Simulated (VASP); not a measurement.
RuBrCl, a slab with vacuum:

```
CELL_PARAMETERS angstrom
3.66165 0.00000 0.00000
-1.83082 3.17108 0.00000
0.00000 0.00000 29.95563
ATOMIC_POSITIONS crystal
Ru 0.00000 0.00000 0.30146
Cl 0.33333 0.66667 0.34315
Br 0.66667 0.33333 0.25672
```

Base run:

- Program: VASP 6.6.1
- Functional: r2SCAN
- Potentials or basis: VASP PAW PBE potentials, release 64 (Ru_pv, Cl, Br)
- Cutoff: 520 eV
- k mesh: 12 × 12 × 1
- Occupations: gaussian, width 0.01 eV
- Spin: no spin polarisation

Its results: band gap on the k mesh 1.62 eV; largest force 0.026 eV/Å.

Question: The run is repeated on the same cell with these changes: functional from r2SCAN to PBE; occupations from gaussian, width 0.01 eV to fermi-dirac, width 0.02 eV. What comes out?

Answer: Band gap on the k mesh 1.15 eV; largest force 0.139 eV/Å.

Caveats: the PAW data sets were made with another functional, which shifts forces and pressure a little (at least some runs).

A k mesh can miss the band edges.

Wall times with 3 atoms in the input: PBE single point, 5.1 min; r2SCAN single point, 16 min. They ran on one MPI rank of virtual AMD Turin. Launch command: `mpirun -np 1 vasp_std > vasp.out`. This isn't a like-for-like benchmark. The hosts were shared, so the times are rough.
